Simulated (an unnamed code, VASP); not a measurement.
This is a calculation of NbSi for VASP 6.6.1.

INCAR

```
SYSTEM = NbSi
ALGO = Normal
EDIFF = 1E-6
ENCUT = 520
GGA = PE
ISIF = 2
ISMEAR = -1
LASPH = .TRUE.
LCHARG = .TRUE.
LELF = .TRUE.
LREAL = .FALSE.
LVHAR = .TRUE.
LWAVE = .FALSE.
NBANDS = 16
NELM = 60
PREC = Accurate
SIGMA = 0.05
```

The input KPOINTS:

```
k-points
0
G
  9 9 9
  0 0 0
```

File POSCAR:

```
NbSi
1.0
    0.0000000000      2.5738300000      2.5738300000
    2.5738300000      0.0000000000      2.5738300000
    2.5738300000      2.5738300000      0.0000000000
Nb Si
1 1
Direct
   -0.0004460000     -0.0017470000     -0.0063790000
    0.5090450000      0.5005280000      0.4925330000
```

Potentials or basis: VASP PAW PBE potentials, release 64 (Nb_sv, Si).

Command:

```sh
$ cat potpaw_PBE.64/Nb_sv/POTCAR potpaw_PBE.64/Si/POTCAR > POTCAR
$ mpirun -np 1 vasp_std > vasp.out
```

Question: Translate it to the unnamed code. Potentials there: unnamed-code PAW.

Answer: As run (the cutoff follows the program's own potentials):

The input input.yaml:

```yaml
crystal:
  lattice:
    - [0.0, 2.57383, 2.57383]
    - [2.57383, 0.0, 2.57383]
    - [2.57383, 2.57383, 0.0]
  atoms:
    - { symbol: Nb, position: [-0.000446, -0.001747, -0.006379] }
    - { symbol: Si, position: [0.509045, 0.500528, 0.492533] }
hamiltonian:
  xc: pbe
  pseudopotentials: { kind: paw }
kpoints:
  mp_grid: { grid: [9, 9, 9] }
scf:
  occupations: { method: fermi_dirac, width: 0.05 }
output:
  forces: true
  stress: true
  eigenvalues: true
```

Potentials or basis: unnamed-code PAW.

Launch:

```bash
$ dft run input.yaml --threads 1 --pin off --max-ram 3584MiB --backend cpu --events-out ev --progress --plain --runs-dir out
```

Both were run:

|  | VASP | unnamed code | unnamed code less VASP |
| --- | --- | --- | --- |
| gap on the k mesh at the Fermi level (eV) | none | none | - |
| pressure (GPa) | -0.1 | 0.1 | +0.19 |
| traceless stress, the component that is largest in VASP (GPa) | -0.11 | -0.11 | +0.001 |
| rms of the force components (eV/Å) | 0.224 | 0.224 | +0.0001 |

Atom by atom the forces differ by 0.000 eV/Å (rms over components). A gap of «none» marks a metal or a gap that the smearing closes. With one functional, cell and mesh, what is left measures potentials, basis and numerics.

Time and hardware:

|  | VASP | unnamed code |
| --- | --- | --- |
| wall time | not given | 7.7 s |
| run on | 1 core | 1 thread |
| processor | Intel Xeon Platinum 8488C (Sapphire Rapids) | Intel Xeon at 2.3 GHz |
| launch command | `mpirun -np 1 vasp_std > vasp.out` | `dft run input.yaml --threads 1 --pin off --max-ram 3584MiB --backend cpu --events-out ev --progress --plain --runs-dir out` |

Each run was timed once on a host shared with other jobs, which can slow it. A run may also have computed things that aren't shown. The unnamed code was a development build. These times show the scale of the cost.
